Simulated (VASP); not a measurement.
Write the native input for VASP 6.6.1 that does the following.

```yaml
Task: single point
Functional: PBE
Potentials_or_basis: VASP PAW PBE potentials, release 64 (Dy_3, Ga_d, S), 4f in core
Cutoff: 500 eV
k_mesh: 6 × 6 × 2
Occupations: gaussian, width 0.1 eV
Spin: no spin polarisation
Dipole_correction: no
Further_INCAR_settings: ALGO = Normal; EDIFF = 1e-06; NBANDS = 35
```

The structure of Dy3GaS2 lies in POSCAR:

```
Dy3GaS2
1.0
    3.8096536622      0.0000000000      0.0000000000
   -1.9048268311      3.2992568511      0.0000000000
    0.0000000000      0.0000000000     11.0937497895
Dy Ga S
3 1 2
Direct
    0.3333333333      0.6666666667      0.6786924486
    0.3333333333      0.6666666667      0.3213075514
    0.3333333333      0.6666666667      0.0000000000
    0.6666666667      0.3333333333      0.5000000000
    0.0000000000      0.0000000000      0.8395512321
    0.0000000000      0.0000000000      0.1604487679
```

The cell was generated, and may not be a known phase.

These files were run (other wordings do the same):

INCAR

```
PREC = Accurate
ENCUT = 500
EDIFF = 1E-6
ISMEAR = 0
SIGMA = 0.1
LREAL = False
LASPH = True
NELM = 200
ALGO = Normal
ISIF = 2
LWAVE = False
LCHARG = False
GGA = PE
NBANDS = 35
GGA_COMPAT = False
LMAXMIX = 6
```

KPOINTS

```
regular mesh
0
Gamma
  6 6 2
```

Potentials or basis: VASP PAW PBE potentials, release 64 (Dy_3, Ga_d, S), 4f in core.

Run with:

```console
$ cat potpaw_PBE.64/Dy_3/POTCAR potpaw_PBE.64/Ga_d/POTCAR potpaw_PBE.64/S/POTCAR > POTCAR
$ mpirun -np 1 vasp_std > vasp.out
```

It gave:

```
Pressure               : -0.5 GPa
Largest force          : 0.225 eV/Å
Band gap on the k mesh : zero (bands 26 and 27 overlap by 0.83 eV)
```

Caveat: spin-orbit coupling is left out, which moves the levels of the heavy elements; the 4f electrons are frozen in the core, so they carry no moment and show no levels; the run has no spin polarisation.

Wall time 49 s on 1 thread of AMD EPYC 9R45 96-Core Processor (Zen 5), with other jobs on the host, peak memory 0.24 GiB.
